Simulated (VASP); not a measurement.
# SrO (rocksalt type) (I4/mmm) in VASP: further runs, part 2 of 2

VASP 6.6.1. Earlier steps stand in the parts before.

## (3) Electric field gradients, PBE (z stretched by -4 % at fixed volume)

INCAR reads:

```
PREC = Accurate
ENCUT = 520
EDIFF = 1E-8
ISMEAR = -1
SIGMA = 0.03
LREAL = False
LASPH = True
NELM = 80
ALGO = Normal
ISIF = 2
LWAVE = False
LCHARG = False
GGA = PE
LEFG = True
NBANDS = 15
```

KPOINTS reads:

```
Automatic mesh
0
Gamma
  13 13 13
```

POSCAR reads:

```
SrO
1.0
    0.0000000000      2.6509668179      2.4935101550
    2.6509668179      0.0000000000      2.4935101550
    2.6509668179      2.6509668179      0.0000000000
Sr O
1 1
Direct
    0.0000000000      0.0000000000      0.0000000000
    0.5000000000      0.5000000000      0.5000000000
```

Potentials or basis: VASP PAW PBE potentials, release 64 (Sr_sv, O).

Launch:

```bash
$ cat potpaw_PBE.64/Sr_sv/POTCAR potpaw_PBE.64/O/POTCAR > POTCAR
$ mpirun -np 1 vasp_std > vasp.out
```

OUTCAR:

```text
PREC = Accurate
   ENCUT = 520
   EDIFF = 1E-8
   ISMEAR = -1
   LREAL = False
   LASPH = True
   NELM = 80
   ISIF = 2
   GGA = PE

 ion  position               nearest neighbor table
   1  0.000  0.000  0.000-   2 2.49   2 2.49   2 2.65   2 2.65   2 2.65   2 2.65
   2  0.500  0.500  0.500-   1 2.49   1 2.49   1 2.65   1 2.65   1 2.65   1 2.65

  LATTYP: Found a body centered tetragonal cell.
 ALAT       =     3.7490332273
 C/A-ratio  =     1.3302150202

  Lattice vectors:

 A1 = (   0.0000000000,  -2.6509668179,  -2.4935101550)
 A2 = (   0.0000000000,   2.6509668179,  -2.4935101550)
 A3 = (   2.6509668179,   0.0000000000,   2.4935101550)

Analysis of symmetry for initial positions (statically):
=====================================================================
 Subroutine PRICEL returns:
 Original cell was already a primitive cell.

 Routine SETGRP: Setting up the symmetry group for a
 body centered tetragonal supercell.

 Subroutine GETGRP returns: Found 16 space group operations
 (whereof 16 operations were pure point group operations)
 out of a pool of 16 trial point group operations.

The static configuration has the point symmetry D_4h.

Analysis of symmetry for dynamics (positions and initial velocities):
=====================================================================
 Subroutine PRICEL returns:
 Original cell was already a primitive cell.

 Routine SETGRP: Setting up the symmetry group for a
 body centered tetragonal supercell.

 Subroutine GETGRP returns: Found 16 space group operations
 (whereof 16 operations were pure point group operations)
 out of a pool of 16 trial point group operations.

[... 577 lines left out ...]
      8       0.6941      2.00000
      9       7.1421      0.00000
     10       8.6516      0.00000
     11      10.4396      0.00000
     12      10.6877      0.00000
     13      12.3376      0.00000
     14      13.3892      0.00000
     15      15.9425      0.00000

 [... further k-points ...]

------------------------ aborting loop because EDIFF is reached ----------------------------------------

  FORCE on cell =-STRESS in cart. coord.  units (eV):
  Direction    XX          YY          ZZ          XY          YZ          ZX
  --------------------------------------------------------------------------------------
  -------------------------------------------------------------------------------------
  Total       -0.3260150     -0.3260150      1.4949930      0.0000000      0.0000000      0.0000000
  in kB      -14.9038475    -14.9038475     68.3439392      0.0000000      0.0000000      0.0000000
  external PRESSURE =      12.8454147 kB  Pullay stress =       0.0000000 kB

 VOLUME and BASIS-vectors are now :
 -----------------------------------------------------------------------------
  energy-cutoff  :      520.00
  volume of cell :       35.05
      direct lattice vectors                 reciprocal lattice vectors
     0.000000000  2.650966818  2.493510155    -0.188610433  0.188610433  0.200520539
     2.650966818  0.000000000  2.493510155     0.188610433 -0.188610433  0.200520539
     2.650966818  2.650966818  0.000000000     0.188610433  0.188610433 -0.200520539

 POSITION                                       TOTAL-FORCE (eV/Angst)
 -----------------------------------------------------------------------------------
      0.00000      0.00000      0.00000         0.000000      0.000000      0.000000
      2.65097      2.65097      2.49351        -0.000000     -0.000000      0.000000
 -----------------------------------------------------------------------------------
    total drift:                                0.000000      0.000000      0.000000

  FREE ENERGIE OF THE ION-ELECTRON SYSTEM (eV)
  ---------------------------------------------------
  free  energy   TOTEN  =       -12.0191132534 eV

  energy  without entropy=      -12.0191132534  energy(sigma->0) =      -12.01911325

 Electric field gradients (V/A^2)
---------------------------------------------------------------------
 ion       V_xx      V_yy      V_zz      V_xy      V_xz      V_yz
---------------------------------------------------------------------
   1      31.901    31.901   -63.803    -0.000     0.000     0.000
   2      10.532    10.532   -21.064     0.000     0.000     0.000
---------------------------------------------------------------------

 Electric field gradients after diagonalization (V/A^2)
 (convention: |V_zz| > |V_xx| > |V_yy|)
----------------------------------------------------------------------
 ion       V_xx      V_yy      V_zz     asymmetry (V_yy - V_xx)/ V_zz
----------------------------------------------------------------------
   1      31.901    31.901   -63.803       0.000
   2      10.532    10.532   -21.064       0.000
----------------------------------------------------------------------

           NMR quadrupolar parameters

 Cq : quadrupolar parameter    Cq=e*Q*V_zz/h
 eta: asymmetry parameters     (V_yy - V_xx)/ V_zz
 Q  : nuclear electric quadrupole moment in mb (millibarn)
----------------------------------------------------------------------
 ion       Cq(MHz)       eta       Q (mb)
----------------------------------------------------------------------
   1      -0.154       0.000       1.000
   2      -0.051       0.000       1.000
----------------------------------------------------------------------
```

OSZICAR:

```text
N       E                     dE             d eps       ncg     rms          rms(c)
DAV:   1     0.686771400862E+02    0.68677E+02   -0.83916E+03  5880   0.104E+03
DAV:   2    -0.109596009817E+02   -0.79637E+02   -0.72535E+02  8167   0.218E+02
DAV:   3    -0.141827511136E+02   -0.32232E+01   -0.32040E+01  7643   0.398E+01
DAV:   4    -0.142461769475E+02   -0.63426E-01   -0.63419E-01  7522   0.541E+00
DAV:   5    -0.142475768256E+02   -0.13999E-02   -0.13999E-02  7472   0.620E-01    0.160E+01
DAV:   6    -0.121790677438E+02    0.20685E+01   -0.68454E+00  6048   0.195E+01    0.188E+01
DAV:   7    -0.120289527299E+02    0.15012E+00   -0.31893E-01  7056   0.499E+00    0.108E+01
DAV:   8    -0.120170081768E+02    0.11945E-01   -0.12327E-01  7630   0.351E+00    0.448E-01
DAV:   9    -0.120184571686E+02   -0.14490E-02   -0.61331E-03  7681   0.498E-01    0.240E-01
DAV:  10    -0.120189326808E+02   -0.47551E-03   -0.42872E-04  6482   0.193E-01    0.885E-02
DAV:  11    -0.120190932941E+02   -0.16061E-03   -0.15760E-04  6391   0.918E-02    0.283E-02
DAV:  12    -0.120191137983E+02   -0.20504E-04   -0.29997E-05  6321   0.394E-02    0.223E-02
DAV:  13    -0.120191135820E+02    0.21630E-06   -0.13167E-06  6727   0.106E-02    0.342E-03
DAV:  14    -0.120191132566E+02    0.32533E-06   -0.16421E-07  7854   0.310E-03    0.229E-03
DAV:  15    -0.120191132534E+02    0.32530E-08   -0.74143E-09  5424   0.929E-04
   1 F= -.12019113E+02 E0= -.12019113E+02  d E =-.168355E-11
```

stdout:

```text
POSCAR found type information on POSCAR SrO
 POSCAR found :  2 types and       2 ions
 scaLAPACK will be used
 LDA part: xc-table for (Slater+PW92), standard interpolation
 POSCAR, INCAR and KPOINTS ok, starting setup
 FFT: planning ... GRIDC
 FFT: planning ... GRID_SOFT
 FFT: planning ... GRID
 WAVECAR not read
 entering main loop
ion   1

ion   2
```

Wall time 45 s (1 thread of Intel Xeon 6975P-C (Granite Rapids), shared host); peak memory 0.24 GiB.

What came out:

```yaml
Free_energy: -12.0191 eV
Pressure: 1.3 GPa
Band_gap_on_the_k_mesh: 3.01 eV (least direct gap 3.33 eV)
Largest_electric_field_gradient_by_atom: Sr -63.8; O -21.1 V/Å²
```

Electric field gradients, principal values (V/Å²):
```csv
atom,least,middle,greatest (by size)
1 Sr,31.901,31.901,-63.803
2 O,10.532,10.532,-21.064
```

Caveat: without QUAD_EFG the Cq values of the log hold for a quadrupole moment of 1 mb, not for the nuclei; an odd mesh through Γ misses points on the zone boundary, where band edges can lie.
